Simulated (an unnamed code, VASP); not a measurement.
# KRbF2: VASP beside the unnamed code

File POSCAR:

```
KRbF2
1.0
    1.9707374323      1.1378057870      6.4696773418
   -1.9707374323      1.1378057870      6.4696773418
    0.0000000000     -2.2756115741      6.4696773418
K Rb F
1 1 2
Direct
    1.0000000000      0.0000000000      0.0000000000
    0.5000000000      0.5000000000      0.5000000000
    0.2548798257      0.2548798257      0.2548798257
    0.7451201743      0.7451201743      0.7451201743
```

The input INCAR.step1:

```
SYSTEM = KRbF2
ALGO     = Normal         ! electronic algorithm
EDIFF    = 1E-4           ! SCF threshold, eV
ENCUT    = 520            ! plane-wave cutoff, eV
GGA      = PE             ! functional
ISMEAR   = 0              ! smearing method
LASPH    = .TRUE.         ! aspherical terms in the spheres
LCHARG   = .FALSE.        ! write CHGCAR
LREAL    = .FALSE.        ! projectors in reciprocal space
LWAVE    = .TRUE.         ! write WAVECAR
NBANDS   = 24             ! bands
NELM     = 100            ! most SCF steps
PREC     = Accurate       ! precision mode
SIGMA    = 0.01           ! smearing width, eV
```

Contents of INCAR.step2:

```
SYSTEM = KRbF2
ALGO     = Normal         ! electronic algorithm
EDIFF    = 1E-7           ! SCF threshold, eV
ENCUT    = 520            ! plane-wave cutoff, eV
ISIF     = 2              ! what is computed and relaxed
ISMEAR   = 0              ! smearing method
ISTART   = 1            
LASPH    = .TRUE.         ! aspherical terms in the spheres
LCHARG   = .FALSE.        ! write CHGCAR
LMIXTAU  = .TRUE.       
LREAL    = .FALSE.        ! projectors in reciprocal space
LWAVE    = .FALSE.        ! write WAVECAR
METAGGA  = R2SCAN         ! meta-GGA
NBANDS   = 24             ! bands
NELM     = 100            ! most SCF steps
PREC     = Accurate       ! precision mode
SIGMA    = 0.01           ! smearing width, eV
```

The input KPOINTS:

```
k-points
0
G
  6 6 6
  0 0 0
```

Input for the unnamed code:

```yaml
crystal:
  lattice:
    - [1.9707374323, 1.137805787, 6.4696773418]
    - [-1.9707374323, 1.137805787, 6.4696773418]
    - [0.0, -2.2756115741, 6.4696773418]
  atoms:
    - { symbol: K, position: [1.0, 0.0, 0.0] }
    - { symbol: Rb, position: [0.5, 0.5, 0.5] }
    - { symbol: F, position: [0.2548798257, 0.2548798257, 0.2548798257] }
    - { symbol: F, position: [0.7451201743, 0.7451201743, 0.7451201743] }
kpoints:
  mp_grid: { grid: [6, 6, 6] }
hamiltonian:
  xc: r2scan
scf:
  occupations: { method: fixed }
  n_extra_bands: 5
output:
  forces: true
  stress: true
  eigenvalues: true
```

Alike in both runs: task single point; functional r2SCAN; k mesh 6 × 6 × 6; no spin polarisation.

|  | VASP | unnamed code |
| --- | --- | --- |
| version | VASP 6.6.1 | unnamed code |
| potentials or method | VASP PAW PBE potentials, release 64 (K_sv, Rb_sv, F) | plane waves, PAW |
| plane-wave cutoff (eV) | 520 | 500 |
| occupations | gaussian, width 0.01 eV | fixed |
| valence electrons in the cell | 32 | 32 |

```csv
,VASP,unnamed code,unnamed code less VASP
gap on the k mesh at the Fermi level (eV),6.35,6.36,+0.004
pressure (GPa),-1.7,-1.6,+0.04
rms of the force components (eV/Å),0.011,0.011,+0.0004
```

VASP's potentials were made for PBE, not for r2SCAN. Atom by atom the forces differ by 0.000 eV/Å (rms over components).

Cost of the runs:

- unnamed code: 4.9 s of wall time on 2 threads of an Arm Neoverse V1, started by `dft run input.yaml --threads 2 --pin off --max-ram 2764MiB --backend cpu --events-out ev --progress --plain --runs-dir out`.

Each time is that of a single run on a shared host, so it is rough. A run may also have computed things that aren't shown. The unnamed code was a development build. These times show the scale of the cost.
